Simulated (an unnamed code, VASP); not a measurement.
# One calculation of Te2Mo, two programs

Contents of INCAR:

```
SYSTEM = Te2Mo
  ALGO = Normal
  EDIFF = 1E-6
  ENCUT = 500
  GGA = PE
  GGA_COMPAT = .FALSE.
  ISIF = 2
  ISMEAR = 0
  LASPH = .TRUE.
  LCHARG = .FALSE.
  LREAL = .FALSE.
  LWAVE = .FALSE.
  NBANDS = 20
  NELM = 120
  PREC = Accurate
  SIGMA = 0.1
```

Contents of KPOINTS:

```
k-points
0
G
  4 4 4
  0 0 0
```

The input POSCAR:

```
Te2Mo
1.0
    0.0000000000      3.5719512200      3.5719512200
    3.5719512200      0.0000000000      3.5719512200
    3.5719512200      3.5719512200      0.0000000000
Te Mo
2 1
Direct
    0.2500000000      0.2500000000      0.2500000000
    0.7500000000      0.7500000000      0.7500000000
    0.0000000000      0.0000000000      0.0000000000
```

Input for the unnamed code:

```yaml
crystal:
  lattice:
    - [0.0, 3.57195122, 3.57195122]
    - [3.57195122, 0.0, 3.57195122]
    - [3.57195122, 3.57195122, 0.0]
  atoms:
    - { symbol: Te, position: [0.25, 0.25, 0.25] }
    - { symbol: Te, position: [0.75, 0.75, 0.75] }
    - { symbol: Mo, position: [0.0, 0.0, 0.0] }
basis:
  ecutwfc: 420
kpoints:
  mp_grid: { grid: [4, 4, 4] }
hamiltonian:
  xc: pbe
scf:
  occupations: { method: gaussian, width: 0.1 }
  lower_state_search: "off"
output:
  forces: true
  stress: true
  eigenvalues: true
```

Change from the starting cell: species swapped into the BaCl2 type (Fm-3m, No. 225).

Alike in both runs: task single point; functional PBE; k mesh 4 × 4 × 4; occupations gaussian, width 0.1 eV; no spin polarisation.

|  | VASP | unnamed code |
| --- | --- | --- |
| version | VASP 6.6.1 | unnamed code |
| potentials or method | VASP PAW PBE potentials, release 64 (Te, Mo_sv), cutoff 500 eV | scalar-relativistic, plane waves, PAW |
| valence electrons in the cell | 26 | 46 |

|  | VASP | unnamed code | unnamed code less VASP |
| --- | --- | --- | --- |
| gap on the k mesh at the Fermi level (eV) | none | none | - |
| pressure (GPa) | -11.4 | -11.4 | +0.01 |

A gap of «none» marks a metal or a gap that the smearing closes. VASP's potentials hold 26 valence electrons a cell and the unnamed code's 46, so a difference there can come from the potentials and not from the codes.

The k mesh is coarse, so the values compare programs but aren't converged. Neither program's run includes spin-orbit coupling.

Run times:

|  | unnamed code | VASP |
| --- | --- | --- |
| wall time | 3.4 s | not given |
| run on | 1 thread | 1 core |
| processor | AMD EPYC (Zen 3) | Intel Xeon Platinum 8488C (Sapphire Rapids) |
| launch command | `dft run input.yaml --threads 1 --pin off --max-ram 2560MiB --backend cpu --events-out ev --progress --plain --runs-dir out` | `mpirun -np 1 vasp_std > vasp.out` |

Each time is that of a single run on a host shared with other jobs, which can slow it. A run may also have computed things that aren't shown. The unnamed code was a development build. These times show the scale of the cost.
